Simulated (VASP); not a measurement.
The system is Ca2C.

```
C Ca
1.0
     0.00000    3.12858    3.12858
     3.12858    0.00000    3.12858
     3.12858    3.12858    0.00000
C Ca
1 2
Direct
  0.00000 0.00000 0.00000
  0.25000 0.25000 0.25000
  0.75000 0.75000 0.75000
```

Base run:

```yaml
Program: VASP 6.6.1
Functional: r2SCAN
Potentials_or_basis: VASP PAW PBE potentials, release 64 (C, Ca_sv)
Cutoff: 520 eV
k_mesh: 8 × 8 × 8
Occupations: gaussian, width 0.01 eV
Spin: no spin polarisation
```

Its results: band gap on the k mesh 0.40 eV; pressure 0.4 GPa.

Question: The run is repeated on the same cell with these changes: functional from r2SCAN to PBE; occupations from gaussian, width 0.01 eV to fermi-dirac, width 0.02 eV. What comes out?

Answer: Band gap on the k mesh 0.20 eV; pressure 0.9 GPa.

Caveats: the structure was generated, so it needn't be the stable form of Ca2C; semilocal functionals underestimate gaps, and a narrow one can read as zero; the PAW data sets were made with another functional, which shifts forces and pressure a little (at least some runs).

A k mesh can miss the band edges.

Wall times with 3 atoms in the input: PBE single point, 1.8 min; r2SCAN single point, 8.4 min. They ran on one MPI rank of AMD EPYC 7R43 (Zen 3). Launch command: `mpirun -np 1 vasp_std > vasp.out`. The times give a sense of scale, and aren't a controlled comparison. The hosts were shared with other jobs, which can slow a run.
